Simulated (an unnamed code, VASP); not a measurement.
**Two plane-wave programs on FeCo**

```
Fe Co
1.0
     2.74197    0.00000    0.00000
     0.00000    2.74197    0.00000
     0.00000    0.00000    2.74197
Fe Co
1 1
Direct
  0.50000 0.50000 0.50000
  0.00000 0.00000 0.00000
```

Alike in both runs: task single point; functional PBE; k mesh 16 × 16 × 16; occupations gaussian, width 0.05 eV; no spin polarisation.

```csv
,VASP,unnamed code
version,VASP 6.6.1,unnamed code
potentials or method,"VASP PAW PBE potentials, release 64 (Fe_sv, Co_sv)","scalar-relativistic, plane waves, PAW"
plane-wave cutoff (eV),690,420
valence electrons in the cell,33,33
```

```tsv
	VASP	unnamed code	unnamed code less VASP
gap on the k mesh at the Fermi level (eV)	none	none	-
pressure (GPa)	3.7	5.4	+1.67
```

A gap of «none» marks a metal or a gap that the smearing closes.

How long it took:

- unnamed code: 3.2 s of wall time on 1 thread of an Intel Xeon at 2.7 GHz, started by `dft run input.yaml --threads 1 --pin off --max-ram 2560MiB --backend cpu --events-out ev --progress --plain --runs-dir out`.

Each run was timed once on a shared host, so it is rough. A time includes anything else that the run computed. The unnamed code was a development build. These times show the scale of the cost.
